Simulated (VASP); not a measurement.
# V (Pm-3m) in VASP: a series of runs

The runs below take V through single point, relaxation of cell and atoms, with LDA.

Everything below comes from runs of VASP 6.6.1. Logs are shortened: lines on timing, memory, paths and dates and some standing lists are left out, and cuts for length are marked.

## 1. The cell of the first run

Symmetry: Pm-3m, No. 221, cubic system. Conventional cell: a = 2.381 Å, b = 2.381 Å, c = 2.381 Å, α = 90.00°, β = 90.00°, γ = 90.00°. Within 3.1 Å of V (site symmetry m-3m) lie 6 V at 2.38 Å.

This isn't the form of V at room conditions, which is bcc.

## 2. Single point, LDA

Input file INCAR:

```
PREC = Accurate
ENCUT = 500
EDIFF = 1E-6
ISMEAR = -1
SIGMA = 0.1
LREAL = F
LASPH = T
NELM = 120
ALGO = Normal
ISIF = 2
LWAVE = F
LCHARG = F
NBANDS = 12
GGA_COMPAT = F
```

Input file KPOINTS:

```
regular mesh
0
Gamma
  13 13 13
```

Input file POSCAR:

```
V
1.0
    2.3807933412      0.0000000000      0.0000000000
    0.0000000000      2.3807933412      0.0000000000
    0.0000000000      0.0000000000      2.3807933412
V
1
Direct
    0.0000000000      0.0000000000      0.0000000000
```

Potentials or basis: VASP PAW LDA potentials, release 64 (V_sv).

Started as:

```sh
> cat potpaw_LDA.64/V_sv/POTCAR > POTCAR
> mpirun -np 1 vasp_std > vasp.out
```

OUTCAR:

```text
PREC = Accurate
   ENCUT = 500
   EDIFF = 1E-6
   ISMEAR = -1
   LREAL = F
   LASPH = T
   NELM = 120
   ISIF = 2

 ion  position               nearest neighbor table
   1  0.000  0.000  0.000-

  LATTYP: Found a simple cubic cell.
 ALAT       =     2.3807933412

  Lattice vectors:

 A1 = (   2.3807933412,   0.0000000000,   0.0000000000)
 A2 = (   0.0000000000,   2.3807933412,   0.0000000000)
 A3 = (   0.0000000000,   0.0000000000,   2.3807933412)

Analysis of symmetry for initial positions (statically):
=====================================================================
 Subroutine PRICEL returns:
 Original cell was already a primitive cell.

 Routine SETGRP: Setting up the symmetry group for a
 simple cubic supercell.

 Subroutine GETGRP returns: Found 48 space group operations
 (whereof 48 operations were pure point group operations)
 out of a pool of 48 trial point group operations.

The static configuration has the point symmetry O_h .

Analysis of symmetry for dynamics (positions and initial velocities):
=====================================================================
 Subroutine PRICEL returns:
 Original cell was already a primitive cell.

 Routine SETGRP: Setting up the symmetry group for a
 simple cubic supercell.

 Subroutine GETGRP returns: Found 48 space group operations
 (whereof 48 operations were pure point group operations)
 out of a pool of 48 trial point group operations.

The dynamic configuration has the point symmetry O_h .

 Subroutine INISYM returns: Found 48 space group operations
 (whereof 48 operations are pure point group operations),
 and found     1 'primitive' translations

----------------------------------------------------------------------------------------

                                     Primitive cell

  volume of cell :      13.4948

  direct lattice vectors                    reciprocal lattice vectors
     2.380793341  0.000000000  0.000000000     0.420028056  0.000000000  0.000000000
     0.000000000  2.380793341  0.000000000     0.000000000  0.420028056  0.000000000
     0.000000000  0.000000000  2.380793341     0.000000000  0.000000000  0.420028056

  length of vectors
     2.380793341  2.380793341  2.380793341     0.420028056  0.420028056  0.420028056

  position of ions in fractional coordinates (direct lattice)
     0.000000000  0.000000000  0.000000000

  ion indices of the primitive-cell ions
   primitive index   ion index
                 1           1

----------------------------------------------------------------------------------------

 KPOINTS: regular mesh

Automatic generation of k-mesh.
 Grid dimensions read from file:
 generate k-points for:   13   13   13

 Generating k-lattice:

  Cartesian coordinates                     Fractional coordinates (reciprocal lattice)
     0.032309850  0.000000000  0.000000000     0.076923077  0.000000000  0.000000000
     0.000000000  0.032309850  0.000000000     0.000000000  0.076923077  0.000000000
     0.000000000  0.000000000  0.032309850     0.000000000  0.000000000  0.076923077

  Length of vectors
     0.032309850  0.032309850  0.032309850

  Shift w.r.t. Gamma in fractional coordinates (k-lattice)
     0.000000000  0.000000000  0.000000000

 Subroutine IBZKPT returns following result:
 ===========================================

 Found     84 irreducible k-points:

 Following reciprocal coordinates:
            Coordinates               Weight
  0.000000  0.000000  0.000000      1.000000
  0.076923  0.000000  0.000000      6.000000
  0.153846  0.000000  0.000000      6.000000
  0.230769  0.000000  0.000000      6.000000
  0.307692  0.000000  0.000000      6.000000
  0.384615  0.000000  0.000000      6.000000
[... 16 lines left out ...]
  0.307692  0.307692  0.000000     12.000000
  0.384615  0.307692  0.000000     24.000000
 [... further k-points ...]
   k-points           NKPTS =     84   k-points in BZ     NKDIM =     84   number of bands    NBANDS=     12
   number of dos      NEDOS =    301   number of ions     NIONS =      1
   total plane-waves  NPLWV =   5832
   dimension x,y,z NGX =    18 NGY =   18 NGZ =   18
   dimension x,y,z NGXF=    36 NGYF=   36 NGZF=   36
   ions per type =               1
   NGX,Y,Z   is equivalent  to a cutoff of  12.57, 12.57, 12.57 a.u.
   NGXF,Y,Z  is equivalent  to a cutoff of  25.14, 25.14, 25.14 a.u.
 SYSTEM =  unknown system
   PREC   = accura    normal or accurate (medium, high low for compatibility)
   ISTART =      0    job   : 0-new  1-cont  2-samecut
   ICHARG =      2    charge: 1-file 2-atom 10-const
   ISPIN  =      1    spin polarized calculation?
   LNONCOLLINEAR =      F non collinear calculations
   LSORBIT =      F    spin-orbit coupling
   LASPH  =      T    aspherical Exc in radial PAW
   ENCUT  =  500.0 eV  36.75 Ry    6.06 a.u.   4.34  4.34  4.34*2*pi/ulx,y,z
   NELM   =    120;   NELMIN=  2; NELMDL= -5     # of ELM steps
   EDIFF  = 0.1E-05   stopping-criterion for ELM
   LREAL  =      F    real-space projection
   EDIFFG = 0.1E-04   stopping-criterion for IOM
   NSW    =      0    number of steps for IOM
   IBRION =     -1    ionic relax: 0-MD 1-quasi-New 2-CG
   NFREE  =      0    steps in history (QN), initial steepest desc. (CG)
   ISIF   =      2    stress and relaxation
   ISYM   =      2    0-nonsym 1-usesym 2-fastsym
   POTIM  = 0.5000    time-step for ionic-motion
   TEBEG  =    0.0;   TEEND  =   0.0 temperature during run
   PSTRESS=    0.0 pullay stress
   NELECT =      13.0000    total number of electrons
   NUPDOWN=      -1.0000    fix difference up-down
   EMIN   =  10.00;   EMAX   =-10.00  energy-range for DOS
   EFERMI =   0.00;   METHOD = LEGACY
   ISMEAR =    -1;   SIGMA  =   0.10  broadening in eV -4-tet -1-fermi 0-gaus
   EFERMI_NEDOS =   21; number of points for ismear=-14 and -15
   IALGO  =     38    algorithm
   IMIX   =      4    mixing-type and parameters
     AMIX     =   0.40;   BMIX     =  1.00
     AMIX_MAG =   1.60;   BMIX_MAG =  1.00
  volume/ion in A,a.u.               =      13.49        91.07
  Fermi-wavevector in a.u.,A,eV,Ry     =   1.616842  3.055388 35.568052  2.614178
  Thomas-Fermi vector in A             =   2.711363
   LORBIT       =      0    0 simple, 1 ext, 2 COOP (PROOUT), +10 PAW based schemes
   GGA     = CA    functional components
   LHFCALC =     F    Hartree Fock is set to
   AEXX    =    0.0000 exact exchange contribution
   IVDW    =     0    specifies the selected vdW correction
   LEPSILON=     F    determine dielectric tensor
   LRPA    =     F    only Hartree local field effects (RPA)
 non-spin polarized calculation
  energy-cutoff  :      500.00
  volume of cell :       13.49
 maximum number of plane-waves:       350
 NGX is ok and might be reduce to    18

 number of electron      13.0000011 magnetization

 Free energy of the ion-electron system (eV)
  ---------------------------------------------------
  ext. energy  EPLUGINS =         0.00000000
  ---------------------------------------------------
  free energy    TOTEN  =        -9.12186429 eV

  energy without entropy =       -9.08830238  energy(sigma->0) =       -9.10508334

 E-fermi :   9.6740     XC(G=0): -13.0956

 val. band max:        9.6630305662   @ k =   0.4615   0.3077   0.2308
 cond. band min:       9.6801313943   @ k =   0.4615   0.0000   0.0000
 fundamental gap:      0.0171008282
 Fermi energy:         9.6739551076

 k-point     1 :       0.0000    0.0000    0.0000
  band No.  band energies     occupation
      1     -53.4675      2.00000
      2     -26.9458      2.00000
      3     -26.9458      2.00000
      4     -26.9458      2.00000
      5       3.1629      2.00000
      6       7.2345      2.00000
      7       7.2345      2.00000
      8      13.4692      0.00000
      9      13.4692      0.00000
     10      13.4692      0.00000
     11      28.9099      0.00000
     12      28.9099      0.00000

 k-point     2 :       0.0769    0.0000    0.0000
  band No.  band energies     occupation
      1     -53.4545      2.00000
      2     -27.0288      2.00000
      3     -26.9387      2.00000
      4     -26.9387      2.00000
      5       3.3522      2.00000
      6       7.2796      2.00000
      7       7.3882      2.00000
      8      13.3149      0.00000
      9      13.3149      0.00000
     10      13.4809      0.00000
     11      27.5029      0.00000
     12      29.2058      0.00000

 k-point     3 :       0.1538    0.0000    0.0000
  band No.  band energies     occupation
      1     -53.4180      2.00000
      2     -27.2554      2.00000
      3     -26.9190      2.00000
      4     -26.9190      2.00000
      5       3.8876      2.00000
      6       7.4069      2.00000
      7       7.8261      2.00000
      8      12.9078      0.00000
      9      12.9078      0.00000
     10      13.5134      0.00000
     11      25.0110      0.00000
     12      30.0398      0.00000

 k-point     4 :       0.2308    0.0000    0.0000
  band No.  band energies     occupation
      1     -53.3660      2.00000
      2     -27.5678      2.00000
      3     -26.8911      2.00000
      4     -26.8911      2.00000
      5       4.6847      2.00000
      6       7.5922      2.00000
      7       8.4639      1.99999
      8      12.3767      0.00000
      9      12.3767      0.00000
     10      13.5594      0.00000
     11      22.5833      0.00000
     12      31.2898      0.00000

 k-point     5 :       0.3077    0.0000    0.0000
  band No.  band energies     occupation
      1     -53.3103      2.00000
      2     -27.8910      2.00000
      3     -26.8613      2.00000
      4     -26.8613      2.00000
      5       5.6314      2.00000
      6       7.7972      2.00000
      7       9.1273      1.99158
      8      11.8572      0.00000
      9      11.8572      0.00000
     10      13.6087      0.00000
     11      20.5458      0.00000
     12      30.9372      0.00000
[... 228 lines left out ...]
      1     -53.1667      2.00000
      2     -28.0632      2.00000
      3     -27.4203      2.00000
      4     -26.7849      2.00000
      5       6.9555      2.00000
      6       8.2490      2.00000
      7      10.0483      0.04623
      8      11.6537      0.00000
      9      12.6696      0.00000
     10      12.7039      0.00000
     11      19.5618      0.00000
     12      26.4197      0.00000

 k-point    22 :       0.4615    0.2308    0.0000
  band No.  band energies     occupation
      1     -53.1408      2.00000
      2     -28.2046      2.00000
      3     -27.4017      2.00000
      4     -26.7713      2.00000
      5       7.2130      2.00000
      6       8.2237      2.00000
      7      10.0501      0.04544
      8      11.4493      0.00000
      9      12.7407      0.00000
     10      13.6057      0.00000
     11      18.2903      0.00000
     12      27.1580      0.00000

 k-point    23 :       0.3077    0.3077    0.0000
  band No.  band energies     occupation
      1     -53.1586      2.00000
      2     -27.7836      2.00000
      3     -27.7424      2.00000
      4     -26.7805      2.00000
      5       6.6331      2.00000
      6       8.2669      2.00000
      7      10.9046      0.00001
      8      12.0496      0.00000
      9      12.0985      0.00000
     10      12.2440      0.00000
     11      20.9602      0.00000
     12      24.5265      0.00000

 k-point    24 :       0.3846    0.3077    0.0000
  band No.  band energies     occupation
      1     -53.1136      2.00000
      2     -28.0144      2.00000
      3     -27.7246      2.00000
      4     -26.7569      2.00000
      5       6.5765      2.00000
      6       8.3799      2.00000
      7      11.4054      0.00000
      8      11.7624      0.00000
      9      12.2424      0.00000
     10      13.2348      0.00000
     11      19.5209      0.00000
     12      24.8625      0.00000

 [... further k-points ...]

------------------------ aborting loop because EDIFF is reached ----------------------------------------

  FORCE on cell =-STRESS in cart. coord.  units (eV):
  Direction    XX          YY          ZZ          XY          YZ          ZX
  --------------------------------------------------------------------------------------
  -------------------------------------------------------------------------------------
  Total        0.0418938      0.0418938      0.0418938      0.0000000      0.0000000     -0.0000000
  in kB        4.9738787      4.9738787      4.9738787      0.0000000      0.0000000     -0.0000000
  external PRESSURE =       4.9738787 kB  Pullay stress =       0.0000000 kB

 VOLUME and BASIS-vectors are now :
 -----------------------------------------------------------------------------
  energy-cutoff  :      500.00
  volume of cell :       13.49
      direct lattice vectors                 reciprocal lattice vectors
     2.380793341  0.000000000  0.000000000     0.420028056  0.000000000  0.000000000
     0.000000000  2.380793341  0.000000000     0.000000000  0.420028056  0.000000000
     0.000000000  0.000000000  2.380793341     0.000000000  0.000000000  0.420028056

 POSITION                                       TOTAL-FORCE (eV/Angst)
 -----------------------------------------------------------------------------------
      0.00000      0.00000      0.00000         0.000000      0.000000      0.000000
 -----------------------------------------------------------------------------------
    total drift:                               -0.000000      0.000000      0.000000

  FREE ENERGIE OF THE ION-ELECTRON SYSTEM (eV)
  ---------------------------------------------------
  free  energy   TOTEN  =        -9.1218642945 eV

  energy  without entropy=       -9.0883023797  energy(sigma->0) =       -9.10508334
```

Wall time 9.1 s (1 thread of Intel Xeon (Emerald Rapids), shared host); peak memory 0.12 GiB.

Results:

```
Free energy            : -9.1219 eV
Pressure               : 0.5 GPa
Band gap on the k mesh : zero (an odd number of electrons rules out a gap without spin polarisation)
```

[end of part 1 of 2]
